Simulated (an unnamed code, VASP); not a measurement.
## One calculation of Ta2Te, two programs

```
CELL_PARAMETERS angstrom
3.63661 0.00000 0.00000
-1.81830 3.14940 0.00000
0.00000 0.00000 5.79159
ATOMIC_POSITIONS crystal
Ta 0.33330 0.66670 0.25201
Ta 0.66670 0.33330 0.74799
Te 0.00000 0.00000 0.00000
```

Alike in both runs: task single point; functional PBE; k mesh 11 × 11 × 6; no spin polarisation.

```csv
,VASP,unnamed code
version,VASP 6.6.1,unnamed code
potentials or method,"VASP PAW PBE potentials, release 64 (Ta_pv, Te)",PAW plane waves
plane-wave cutoff (eV),520,420
occupations,"fermi-dirac, width 0.1 eV",fermi-dirac
valence electrons in the cell,28,42
```

|  | VASP | unnamed code | unnamed code less VASP |
| --- | --- | --- | --- |
| pressure (GPa) | 13.9 | 13.7 | -0.19 |
| traceless stress, the component that is largest in VASP (GPa) | -8.83 | -8.84 | -0.007 |
| rms of the force components (eV/Å) | 2.187 | 2.180 | -0.0070 |

Atom by atom the forces differ by 0.007 eV/Å (rms over components). VASP's potentials hold 28 valence electrons a cell and the unnamed code's 42, so a difference there can come from the potentials and not from the codes. The unnamed code's warnings: structure snapped to symmetry.

Neither program's run includes spin-orbit coupling.
